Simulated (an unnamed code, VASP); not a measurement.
Two plane-wave programs on YS

```xyz
2
Lattice="0.0000 2.7437 2.7437 2.7437 0.0000 2.7437 2.7437 2.7437 0.0000" Properties=species:S:1:pos:R:3 pbc="T T T"
Y     2.7437    2.7437    2.7437
S     0.0000    0.0000    0.0000
```

Alike in both runs: task relaxation of cell and atoms; functional LDA; k mesh 14 × 14 × 14; occupations gaussian, width 0.1 eV; no spin polarisation.

|  | VASP | unnamed code |
| --- | --- | --- |
| version | VASP 6.6.1 | unnamed code |
| potentials or method | VASP PAW LDA potentials, release 64 (Y_sv, S) | scalar-relativistic, plane waves, PAW |
| plane-wave cutoff (eV) | 500 | 420 |
| valence electrons in the cell | 17 | 17 |

|  | VASP | unnamed code | unnamed code less VASP |
| --- | --- | --- | --- |
| gap on the k mesh at the Fermi level, each at its own relaxed structure (eV) | none | none | - |
| relaxed volume (Å³/atom) | 19.89 | 19.87 | -0.016 |
| relaxed length of the cell vector where the two differ most in proportion (Å) | 3.832 | 3.831 | -0.0010 |

LDA's correlation is that of Perdew and Zunger in VASP and of Perdew and Wang (1992) in the unnamed code. A gap of «none» marks a metal or a gap that the smearing closes.

Run times:

- unnamed code: 15 s of wall time on 1 thread of an Intel Xeon Platinum 8259CL (Skylake/Cascade Lake), started by `dft run input.yaml --threads 1 --pin off --max-ram 2560MiB --backend cpu --events-out ev --progress --plain --runs-dir out`.

Each time is that of a single run on a shared host, so it is rough. The unnamed code's time covers its whole relaxation, of 5 steps. The unnamed code was a development build. These times show the scale of the cost.
